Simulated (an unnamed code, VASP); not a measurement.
**Rh: VASP beside the unnamed code**

```
CELL_PARAMETERS angstrom
0.00000 1.81922 2.01071
1.81922 0.00000 2.01071
1.81922 1.81922 0.00000
ATOMIC_POSITIONS crystal
Rh 0.00000 0.00000 0.00000
```

Change from the starting cell: strain -0.050 along x and y, +0.050 along z, atoms carried along.

Alike in both runs: task single point; functional PBE; k mesh 26 × 26 × 26; occupations gaussian, width 0.15 eV; no spin polarisation.

|  | VASP | unnamed code |
| --- | --- | --- |
| version | VASP 6.6.1 | unnamed code |
| potentials or method | VASP PAW PBE potentials, release 64 (Rh_pv) | scalar-relativistic, plane waves, PAW |
| plane-wave cutoff (eV) | 520 | 420 |
| valence electrons in the cell | 15 | 17 |

VASP gave:

* gap on the k mesh at the Fermi level (eV): none
* pressure (GPa): 17.9
* traceless stress, the component that is largest in VASP (GPa): -18.70

Q: What did the unnamed code give for the same quantities?

A: gap on the k mesh at the Fermi level (eV): none; pressure (GPa): 17.8; traceless stress, the component that is largest in VASP (GPa): -18.75.

A gap of «none» marks a metal or a gap that the smearing closes. With one functional, cell and mesh, what is left measures potentials, basis and numerics. VASP's potentials hold 15 valence electrons a cell and the unnamed code's 17, so a difference there can come from the potentials and not from the codes.

How long it took:

|  | VASP | unnamed code |
| --- | --- | --- |
| wall time | not given | 5.7 s |
| run on | 1 core | 2 threads |
| processor | Intel Xeon 8259CL | Intel Xeon at 2.7 GHz |
| launch command | `mpirun -np 1 vasp_std > vasp.out` | `dft run input.yaml --threads 2 --pin off --max-ram 5120MiB --backend cpu --events-out ev --progress --plain --runs-dir out` |

Each time is that of a single run on a shared host, so it is rough. A time includes anything else that the run computed. The unnamed code was a development build.
